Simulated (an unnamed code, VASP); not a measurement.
## YPt4 in VASP and in the unnamed code

```xyz
5
Lattice="2.9043 0.0000 0.0000 -1.4521 2.5152 0.0000 0.0000 0.0000 11.8455" Properties=species:S:1:pos:R:3 pbc="T T T"
Y     0.0000    0.0000    5.9227
Pt    0.0000    1.6768    8.3574
Pt    1.4521    0.8384   10.7065
Pt    0.0000    1.6768    1.1390
Pt    1.4521    0.8384    3.4880
```

Alike in both runs: functional PBE; k mesh 12 × 12 × 4; occupations gaussian, width 0.1 eV; no spin polarisation.

The unnamed code relaxed the structure, and its values are those at the end. VASP's run is a single point on that final structure, the one shown.

```csv
,VASP,unnamed code
version,VASP 6.6.1,unnamed code
potentials or method,"VASP PAW PBE potentials, release 64 (Y_sv, Pt)","scalar-relativistic, plane waves, PAW"
plane-wave cutoff (eV),520,420
valence electrons in the cell,51,83
```

|  | VASP | unnamed code | unnamed code less VASP |
| --- | --- | --- | --- |
| gap on the k mesh at the Fermi level (eV) | none | none | - |
| pressure (GPa) | -0.3 | 0.0 | +0.32 |
| rms of the force components (eV/Å) | 0.003 | 0.001 | -0.0026 |

A gap of «none» marks a metal or a gap that the smearing closes. VASP's potentials hold 51 valence electrons a cell and the unnamed code's 83, so a difference there can come from the potentials and not from the codes.

Spin-orbit coupling is off throughout.

Run times:

- unnamed code: 85 s of wall time on 1 thread of an Arm Neoverse V2, started by `dft run input.yaml --threads 1 --pin off --max-ram 2560MiB --backend cpu --events-out ev --progress --plain --runs-dir out`.

Each run was timed once on a host shared with other jobs, which can slow it. The unnamed code's time covers its whole relaxation, of 6 steps. The unnamed code was a development build.
